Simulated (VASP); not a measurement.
# GaAs (R3m) in VASP: settings compared

The runs below take GaAs through single point, with PBE, HSE06.

All numbers are computed with VASP 6.6.1; they aren't measurements. Logs are shortened: lines on timing, memory, paths and dates and some standing lists are left out, and cuts for length are marked.

### 1 The cell of the first run

The structure is trigonal, space group R3m (No. 160). Conventional cell: a = 3.926 Å, b = 3.926 Å, c = 9.903 Å, α = 90.00°, β = 90.00°, γ = 120.00°. Within 3.2 Å of Ga (site symmetry 3m) lie 4 As at 2.42 to 2.45 Å. As (site symmetry 3m) has 4 Ga at 2.42 to 2.45 Å within 3.2 Å.

### 2 Single point, PBE (epitaxial 111 strain -2.0%)

INCAR

```
PREC = Accurate ; ENCUT = 510
EDIFF = 1E-6 ; ISMEAR = -1
SIGMA = 0.02 ; LREAL = F
LASPH = T ; NELM = 120
ALGO = Normal ; ISIF = 2
LWAVE = F ; LCHARG = T
GGA = PE ; LELF = T
LVHAR = T ; NBANDS = 21
GGA_COMPAT = F
```

KPOINTS

```
Automatic mesh
0
Gamma
  8 8 8
```

POSCAR

```
GaAs
1.0
    0.0548412017      2.8312645952      2.8312645952
    2.8312645952      0.0548412017      2.8312645952
    2.8312645952      2.8312645952      0.0548412017
Ga As
1 1
Direct
    0.0013142805      0.0013142805      0.0013142805
    0.2486857195      0.2486857195      0.2486857195
```

Potentials or basis: VASP PAW PBE potentials, release 64 (Ga_d, As_d).

Command:

```
cat potpaw_PBE.64/Ga_d/POTCAR potpaw_PBE.64/As_d/POTCAR > POTCAR
mpirun -np 1 vasp_std > vasp.out
```

OUTCAR:

```text
PREC = Accurate
   ENCUT = 510
   EDIFF = 1E-6
   ISMEAR = -1
   LREAL = F
   LASPH = T
   NELM = 120
   ISIF = 2
   GGA = PE

 ion  position               nearest neighbor table
   1  0.001  0.001  0.001-   2 2.42   2 2.42   2 2.42   2 2.45
   2  0.249  0.249  0.249-   1 2.42   1 2.42   1 2.42   1 2.45

  LATTYP: Found a trigonal (rhomboedric) cell.
 ALAT       =     4.0043883395
 COS(alpha) =     0.5192724477

  Lattice vectors:

 A1 = (   0.0548412017,   2.8312645952,   2.8312645952)
 A2 = (   2.8312645952,   0.0548412017,   2.8312645952)
 A3 = (   2.8312645952,   2.8312645952,   0.0548412017)

Analysis of symmetry for initial positions (statically):
=====================================================================
 Subroutine PRICEL returns:
 Original cell was already a primitive cell.

 Routine SETGRP: Setting up the symmetry group for a
 trigonal (rhombohedral) supercell.

 Subroutine GETGRP returns: Found  6 space group operations
 (whereof  6 operations were pure point group operations)
 out of a pool of 12 trial point group operations.

The static configuration has the point symmetry C_3v.

Analysis of symmetry for dynamics (positions and initial velocities):
=====================================================================
 Subroutine PRICEL returns:
 Original cell was already a primitive cell.

 Routine SETGRP: Setting up the symmetry group for a
 trigonal (rhombohedral) supercell.

 Subroutine GETGRP returns: Found  6 space group operations
 (whereof  6 operations were pure point group operations)
 out of a pool of 12 trial point group operations.

The dynamic configuration has the point symmetry C_3v.

 Subroutine INISYM returns: Found  6 space group operations
 (whereof  6 operations are pure point group operations),
 and found     1 'primitive' translations

----------------------------------------------------------------------------------------

                                     Primitive cell

  volume of cell :      44.0725

  direct lattice vectors                    reciprocal lattice vectors
     0.054841202  2.831264595  2.831264595    -0.181815215  0.178360399  0.178360399
     2.831264595  0.054841202  2.831264595     0.178360399 -0.181815215  0.178360399
     2.831264595  2.831264595  0.054841202     0.178360399  0.178360399 -0.181815215

  length of vectors
     4.004388339  4.004388339  4.004388339     0.310936708  0.310936708  0.310936708

  position of ions in fractional coordinates (direct lattice)
     0.001314280  0.001314280  0.001314280
     0.248685720  0.248685720  0.248685720

  ion indices of the primitive-cell ions
   primitive index   ion index
                 1           1
                 2           2

----------------------------------------------------------------------------------------

 KPOINTS: Automatic mesh

Automatic generation of k-mesh.
 Grid dimensions read from file:
 generate k-points for:    8    8    8

 Generating k-lattice:

  Cartesian coordinates                     Fractional coordinates (reciprocal lattice)
    -0.022726902  0.022295050  0.022295050     0.125000000  0.000000000 -0.000000000
     0.022295050 -0.022726902  0.022295050     0.000000000  0.125000000 -0.000000000
     0.022295050  0.022295050 -0.022726902     0.000000000  0.000000000  0.125000000

  Length of vectors
     0.038867088  0.038867088  0.038867088

  Shift w.r.t. Gamma in fractional coordinates (k-lattice)
     0.000000000  0.000000000  0.000000000

 Subroutine IBZKPT returns following result:
 ===========================================

 Found     65 irreducible k-points:

 Following reciprocal coordinates:
            Coordinates               Weight
  0.000000  0.000000  0.000000      1.000000
  0.125000  0.000000  0.000000      6.000000
  0.250000  0.000000  0.000000      6.000000
  0.375000  0.000000  0.000000      6.000000
  0.500000  0.000000  0.000000      3.000000
  0.125000  0.125000  0.000000      6.000000
[... 16 lines left out ...]
  0.250000  0.125000  0.125000      6.000000
  0.375000  0.125000  0.125000      6.000000
 [... further k-points ...]
   k-points           NKPTS =     65   k-points in BZ     NKDIM =     65   number of bands    NBANDS=     21
   number of dos      NEDOS =    301   number of ions     NIONS =      2
   total plane-waves  NPLWV =  27000
   dimension x,y,z NGX =    30 NGY =   30 NGZ =   30
   dimension x,y,z NGXF=    60 NGYF=   60 NGZF=   60
   ions per type =               1   1
   NGX,Y,Z   is equivalent  to a cutoff of  12.45, 12.45, 12.45 a.u.
   NGXF,Y,Z  is equivalent  to a cutoff of  24.91, 24.91, 24.91 a.u.
 SYSTEM =  unknown system
   PREC   = accura    normal or accurate (medium, high low for compatibility)
   ISTART =      0    job   : 0-new  1-cont  2-samecut
   ICHARG =      2    charge: 1-file 2-atom 10-const
   ISPIN  =      1    spin polarized calculation?
   LNONCOLLINEAR =      F non collinear calculations
   LSORBIT =      F    spin-orbit coupling
   LASPH  =      T    aspherical Exc in radial PAW
   ENCUT  =  510.0 eV  37.48 Ry    6.12 a.u.   7.37  7.37  7.37*2*pi/ulx,y,z
   NELM   =    120;   NELMIN=  2; NELMDL= -5     # of ELM steps
   EDIFF  = 0.1E-05   stopping-criterion for ELM
   LREAL  =      F    real-space projection
   EDIFFG = 0.1E-04   stopping-criterion for IOM
   NSW    =      0    number of steps for IOM
   IBRION =     -1    ionic relax: 0-MD 1-quasi-New 2-CG
   NFREE  =      0    steps in history (QN), initial steepest desc. (CG)
   ISIF   =      2    stress and relaxation
   ISYM   =      2    0-nonsym 1-usesym 2-fastsym
   POTIM  = 0.5000    time-step for ionic-motion
   TEBEG  =    0.0;   TEEND  =   0.0 temperature during run
   PSTRESS=    0.0 pullay stress
   NELECT =      28.0000    total number of electrons
   NUPDOWN=      -1.0000    fix difference up-down
   EMIN   =  10.00;   EMAX   =-10.00  energy-range for DOS
   EFERMI =   0.00;   METHOD = LEGACY
   ISMEAR =    -1;   SIGMA  =   0.02  broadening in eV -4-tet -1-fermi 0-gaus
   EFERMI_NEDOS =   21; number of points for ismear=-14 and -15
   IALGO  =     38    algorithm
   IMIX   =      4    mixing-type and parameters
     AMIX     =   0.40;   BMIX     =  1.00
     AMIX_MAG =   1.60;   BMIX_MAG =  1.00
  volume/ion in A,a.u.               =      22.04       148.71
  Fermi-wavevector in a.u.,A,eV,Ry     =   1.407359  2.659523 26.948512  1.980660
  Thomas-Fermi vector in A             =   2.529626
   LORBIT       =      0    0 simple, 1 ext, 2 COOP (PROOUT), +10 PAW based schemes
   GGA     = PE    functional components
   LHFCALC =     F    Hartree Fock is set to
   AEXX    =    0.0000 exact exchange contribution
   IVDW    =     0    specifies the selected vdW correction
   LEPSILON=     F    determine dielectric tensor
   LRPA    =     F    only Hartree local field effects (RPA)
 non-spin polarized calculation
  energy-cutoff  :      510.00
  volume of cell :       44.07
 maximum number of plane-waves:      1177
 NGX is ok and might be reduce to    30
   NGX = 15   NGY = 15   NGZ = 15

 number of electron      28.0000006 magnetization

 Free energy of the ion-electron system (eV)
  ---------------------------------------------------
  ext. energy  EPLUGINS =         0.00000000
  ---------------------------------------------------
  free energy    TOTEN  =        -8.22230206 eV

  energy without entropy =       -8.22230206  energy(sigma->0) =       -8.22230206

 E-fermi :   3.7347     XC(G=0): -10.0380

 val. band max:        3.4312927296   @ k =   0.0000   0.0000   0.0000
 cond. band min:       4.0248699588   @ k =   0.0000   0.0000   0.0000
 fundamental gap:      0.5935772292
 Fermi energy:         3.7347151843

 k-point     1 :       0.0000    0.0000    0.0000
  band No.  band energies     occupation
      1     -31.8097      2.00000
      2     -31.8059      2.00000
      3     -31.8059      2.00000
      4     -31.7946      2.00000
      5     -31.7946      2.00000
      6     -11.4989      2.00000
[... 13 lines left out ...]
     20      13.6152      0.00000
     21      13.6152      0.00000

 k-point     2 :       0.1250    0.0000    0.0000
  band No.  band energies     occupation
      1     -31.8095      2.00000
      2     -31.8059      2.00000
      3     -31.8058      2.00000
      4     -31.7946      2.00000
      5     -31.7945      2.00000
      6     -11.5150      2.00000
[... 13 lines left out ...]
     20      12.6205      0.00000
     21      12.7543      0.00000

 k-point     3 :       0.2500    0.0000    0.0000
  band No.  band energies     occupation
      1     -31.8092      2.00000
      2     -31.8058      2.00000
      3     -31.8056      2.00000
      4     -31.7946      2.00000
      5     -31.7941      2.00000
      6     -11.5493      2.00000
[... 13 lines left out ...]
     20      12.3875      0.00000
     21      12.6051      0.00000

 k-point     4 :       0.3750    0.0000    0.0000
  band No.  band energies     occupation
      1     -31.8088      2.00000
      2     -31.8057      2.00000
      3     -31.8054      2.00000
      4     -31.7945      2.00000
      5     -31.7938      2.00000
      6     -11.5795      2.00000
[... 13 lines left out ...]
     20      13.5089      0.00000
     21      13.9318      0.00000

 k-point     5 :       0.5000    0.0000    0.0000
  band No.  band energies     occupation
      1     -31.8087      2.00000
      2     -31.8056      2.00000
      3     -31.8054      2.00000
      4     -31.7945      2.00000
      5     -31.7936      2.00000
      6     -11.5910      2.00000
[... 13 lines left out ...]
     20      15.0707      0.00000
     21      15.7727      0.00000
[... 382 lines left out ...]
     20      16.6876      0.00000
     21      16.8169      0.00000

 k-point    22 :       0.1250    0.1250    0.1250
  band No.  band energies     occupation
      1     -31.8096      2.00000
      2     -31.8057      2.00000
      3     -31.8057      2.00000
      4     -31.7946      2.00000
      5     -31.7946      2.00000
      6     -11.5126      2.00000
[... 13 lines left out ...]
     20      12.7847      0.00000
     21      12.7847      0.00000

 k-point    23 :       0.2500    0.1250    0.1250
  band No.  band energies     occupation
      1     -31.8095      2.00000
      2     -31.8056      2.00000
      3     -31.8055      2.00000
      4     -31.7946      2.00000
      5     -31.7945      2.00000
      6     -11.5341      2.00000
[... 13 lines left out ...]
     20      12.5836      0.00000
     21      13.1743      0.00000

 k-point    24 :       0.3750    0.1250    0.1250
  band No.  band energies     occupation
      1     -31.8091      2.00000
      2     -31.8054      2.00000
      3     -31.8054      2.00000
      4     -31.7946      2.00000
      5     -31.7942      2.00000
      6     -11.5648      2.00000
[... 13 lines left out ...]
     20      12.9725      0.00000
     21      14.3772      0.00000

 [... further k-points ...]

------------------------ aborting loop because EDIFF is reached ----------------------------------------

  FORCE on cell =-STRESS in cart. coord.  units (eV):
  Direction    XX          YY          ZZ          XY          YZ          ZX
  --------------------------------------------------------------------------------------
  -------------------------------------------------------------------------------------
  Total        1.4383512      1.4383512      1.4383512     -0.3241103     -0.3241103     -0.3241103
  in kB       52.2886968     52.2886968     52.2886968    -11.7824520    -11.7824520    -11.7824520
  external PRESSURE =      52.2886968 kB  Pullay stress =       0.0000000 kB

 VOLUME and BASIS-vectors are now :
 -----------------------------------------------------------------------------
  energy-cutoff  :      510.00
  volume of cell :       44.07
      direct lattice vectors                 reciprocal lattice vectors
     0.054841202  2.831264595  2.831264595    -0.181815215  0.178360399  0.178360399
     2.831264595  0.054841202  2.831264595     0.178360399 -0.181815215  0.178360399
     2.831264595  2.831264595  0.054841202     0.178360399  0.178360399 -0.181815215

 POSITION                                       TOTAL-FORCE (eV/Angst)
 -----------------------------------------------------------------------------------
      0.00751      0.00751      0.00751         0.014769      0.014769      0.014769
      1.42183      1.42183      1.42183        -0.014769     -0.014769     -0.014769
 -----------------------------------------------------------------------------------
    total drift:                                0.000549      0.000549      0.000549

  FREE ENERGIE OF THE ION-ELECTRON SYSTEM (eV)
  ---------------------------------------------------
  free  energy   TOTEN  =        -8.2223020618 eV

  energy  without entropy=       -8.2223020606  energy(sigma->0) =       -8.22230206
```

Wall time 32 s (1 thread of AMD EPYC 9R45 (Zen 5), shared host); peak memory 0.17 GiB.

Results:

* Free energy: -8.2223 eV
* Pressure: 5.2 GPa
* Largest force: 0.026 eV/Å
* Band gap on the k mesh: 0.59 eV

Forces in eV/Å, atoms in the order of the input:
```
Ga   0.015  0.015  0.015
As  -0.015 -0.015 -0.015
```

Caveat: the cell differs from its parent crystal (epitaxial 111 strain -2.0%); the cell stands under pressure; semilocal functionals underestimate gaps, and a narrow one can read as zero.

### 3 Single point, PBE (epitaxial 111 strain +3.0%)

INCAR

```
SYSTEM = GaAs
PREC     = Accurate       ! precision mode
ENCUT    = 510            ! plane-wave cutoff, eV
EDIFF    = 1E-6           ! SCF threshold, eV
ISMEAR   = -1             ! smearing method
SIGMA    = 0.02           ! smearing width, eV
LREAL    = .False.        ! projectors in reciprocal space
LASPH    = .True.         ! aspherical terms in the spheres
NELM     = 120            ! most SCF steps
ALGO     = Normal         ! electronic algorithm
ISIF     = 2              ! what is computed and relaxed
LWAVE    = .False.        ! write WAVECAR
LCHARG   = .True.         ! write CHGCAR
GGA      = PE             ! functional
LELF     = .True.         ! ELF
LVHAR    = .True.       
NBANDS   = 21             ! bands
GGA_COMPAT= .False.
```

KPOINTS

```
Automatic mesh
0
Gamma
  8 8 8
  0 0 0
```

POSCAR

```
GaAs
1.0
   -0.0794366462      2.8386410021      2.8386410021
    2.8386410021     -0.0794366462      2.8386410021
    2.8386410021      2.8386410021     -0.0794366462
Ga As
1 1
Direct
   -0.0017110501     -0.0017110501     -0.0017110501
    0.2517110501      0.2517110501      0.2517110501
```

Potentials or basis: VASP PAW PBE potentials, release 64 (Ga_d, As_d).

Command:

```
cat potpaw_PBE.64/Ga_d/POTCAR potpaw_PBE.64/As_d/POTCAR > POTCAR
mpirun -np 1 vasp_std > vasp.out
```

OUTCAR:

```text
SYSTEM = GaAs
   PREC = Accurate
   ENCUT = 510
   EDIFF = 1E-6
   ISMEAR = -1
   LREAL = .False.
   LASPH = .True.
   NELM = 120
   ISIF = 2
   GGA = PE

 ion  position               nearest neighbor table
   1  0.998  0.998  0.998-   2 2.46   2 2.51   2 2.51   2 2.51
   2  0.252  0.252  0.252-   1 2.46   1 2.51   1 2.51   1 2.51

  LATTYP: Found a trigonal (rhomboedric) cell.
 ALAT       =     4.0152304614
 COS(alpha) =     0.4718312119

  Lattice vectors:
[... 761 lines left out ...]

 [... further k-points ...]

------------------------ aborting loop because EDIFF is reached ----------------------------------------

  FORCE on cell =-STRESS in cart. coord.  units (eV):
  Direction    XX          YY          ZZ          XY          YZ          ZX
  --------------------------------------------------------------------------------------
  -------------------------------------------------------------------------------------
  Total       -0.0794079     -0.0794079     -0.0794079      0.4162023      0.4162023      0.4162023
  in kB       -2.6690698     -2.6690698     -2.6690698     13.9894445     13.9894445     13.9894445
  external PRESSURE =      -2.6690698 kB  Pullay stress =       0.0000000 kB

 VOLUME and BASIS-vectors are now :
 -----------------------------------------------------------------------------
  energy-cutoff  :      510.00
  volume of cell :       47.67
      direct lattice vectors                 reciprocal lattice vectors
    -0.079436646  2.838641002  2.838641002    -0.168914187  0.173777174  0.173777174
     2.838641002 -0.079436646  2.838641002     0.173777174 -0.168914187  0.173777174
     2.838641002  2.838641002 -0.079436646     0.173777174  0.173777174 -0.168914187

 POSITION                                       TOTAL-FORCE (eV/Angst)
 -----------------------------------------------------------------------------------
      5.58827      5.58827      5.58827        -0.022698     -0.022698     -0.022698
      1.40904      1.40904      1.40904         0.022698      0.022698      0.022698
 -----------------------------------------------------------------------------------
    total drift:                                0.000866      0.000866      0.000867

  FREE ENERGIE OF THE ION-ELECTRON SYSTEM (eV)
  ---------------------------------------------------
  free  energy   TOTEN  =        -8.2672882561 eV

  energy  without entropy=       -8.2672848158  energy(sigma->0) =       -8.26728654
```

OSZICAR:

```text
N       E                     dE             d eps       ncg     rms          rms(c)
DAV:   1     0.175262323050E+03    0.17526E+03   -0.13497E+04  3477   0.539E+03
DAV:   2     0.177237904447E+02   -0.15754E+03   -0.15140E+03  2783   0.763E+02
DAV:   3    -0.729099269280E+01   -0.25015E+02   -0.24771E+02  3050   0.140E+02
DAV:   4    -0.839951654285E+01   -0.11085E+01   -0.11074E+01  3103   0.327E+01
DAV:   5    -0.842245992246E+01   -0.22943E-01   -0.22943E-01  3084   0.537E+00    0.312E+00
DAV:   6    -0.828436042838E+01    0.13810E+00   -0.26189E-01  3886   0.726E+00    0.184E+00
DAV:   7    -0.826561033706E+01    0.18750E-01   -0.79576E-02  3054   0.194E+00    0.607E-01
DAV:   8    -0.826675562863E+01   -0.11453E-02   -0.13905E-02  3549   0.173E+00    0.104E-01
DAV:   9    -0.826718993833E+01   -0.43431E-03   -0.15840E-03  2998   0.570E-01    0.503E-02
DAV:  10    -0.826723979929E+01   -0.49861E-04   -0.17177E-04  3232   0.137E-01    0.220E-02
DAV:  11    -0.826728755930E+01   -0.47760E-04   -0.71722E-05  3278   0.678E-02    0.487E-03
DAV:  12    -0.826728825607E+01   -0.69678E-06   -0.53494E-06  3269   0.272E-02
   1 F= -.82672883E+01 E0= -.82672865E+01  d E =-.344029E-05
```

stdout:

```text
POSCAR found type information on POSCAR GaAs
 POSCAR found :  2 types and       2 ions
 scaLAPACK will be used
 LDA part: xc-table for (Slater+PW92), standard interpolation
 POSCAR, INCAR and KPOINTS ok, starting setup
 FFT: planning ... GRIDC
 FFT: planning ... GRID_SOFT
 FFT: planning ... GRID
 WAVECAR not read
 entering main loop
```

Wall time 58 s (1 thread of Intel Xeon Platinum 8488C (Sapphire Rapids), shared host); peak memory 0.21 GiB.

What came out:

| Quantity | Value |
| --- | --- |
| Free energy | -8.2673 eV |
| Pressure | -0.3 GPa |
| Largest force | 0.039 eV/Å |
| Band gap on the k mesh | 0.23 eV |

Forces on the atoms (eV/Å):
```
Ga  -0.023 -0.023 -0.023
As   0.023  0.023  0.023
```

Levels at points of the mesh, in eV from the valence-band top:
```tsv
k point	band 11	band 12	band 13	band 14	band 15	band 16	band 17	band 18
(0.00, 0.00, 0.00)	-12.36	-0.09	-0.09	0.00	0.23	3.58	3.58	4.06
(0.50, 0.00, 0.00)	-10.81	-6.37	-1.06	-0.94	0.97	4.59	4.79	7.75
(0.50, 0.50, 0.00)	-10.09	-6.57	-2.64	-2.34	1.41	1.84	9.50	9.77
(0.50, 0.50, 0.50)	-10.60	-6.30	-1.25	-1.25	0.49	4.44	4.44	7.48
```

Caveat: the cell differs from its parent crystal (epitaxial 111 strain +3.0%); semilocal functionals underestimate gaps, and a narrow one can read as zero.

(Part 1 of 2 ends here.)
